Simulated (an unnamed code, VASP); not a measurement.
# ScTiN2: VASP beside the unnamed code

```xyz
4
Lattice="3.0954 0.0000 0.0000 0.0000 3.0954 0.0000 0.0000 0.0000 4.3597" Properties=species:S:1:pos:R:3 pbc="T T T"
Sc    1.5477    1.5477    2.1799
Ti    0.0000    0.0000    0.0000
N     0.0000    0.0000    2.1799
N     1.5477    1.5477    0.0000
```

Alike in both runs: functional PBE; k mesh 16 × 16 × 10; occupations fermi-dirac, width 0.15 eV; no spin polarisation.

The unnamed code relaxed the structure, and its values are those at the end. VASP's run is a single point on that final structure, the one shown.

|  | VASP | unnamed code |
| --- | --- | --- |
| version | VASP 6.6.1 | unnamed code |
| potentials or method | VASP PAW PBE potentials, release 64 (Sc_sv, Ti_sv, N) | scalar-relativistic, plane waves, PAW |
| plane-wave cutoff (eV) | 600 | 420 |
| valence electrons in the cell | 33 | 33 |

The unnamed code gave:

- gap on the k mesh at the Fermi level (eV): none
- pressure (GPa): 0.0

Question: Which values does VASP return?

Answer: gap on the k mesh at the Fermi level (eV): none; pressure (GPa): 0.8.

A gap of «none» marks a metal or a gap that the smearing closes. The functional is the same, so the differences come from potentials, cutoffs and numerics.

How long it took:

- unnamed code: 67 s of wall time on 1 thread of an Arm Neoverse V2, started by `dft run input.yaml --threads 1 --pin off --max-ram 2560MiB --backend cpu --events-out ev --progress --plain --runs-dir out`.

Each time is that of a single run on a shared host, so it is rough. The unnamed code's time covers its whole relaxation, of 5 steps. The unnamed code was a development build.
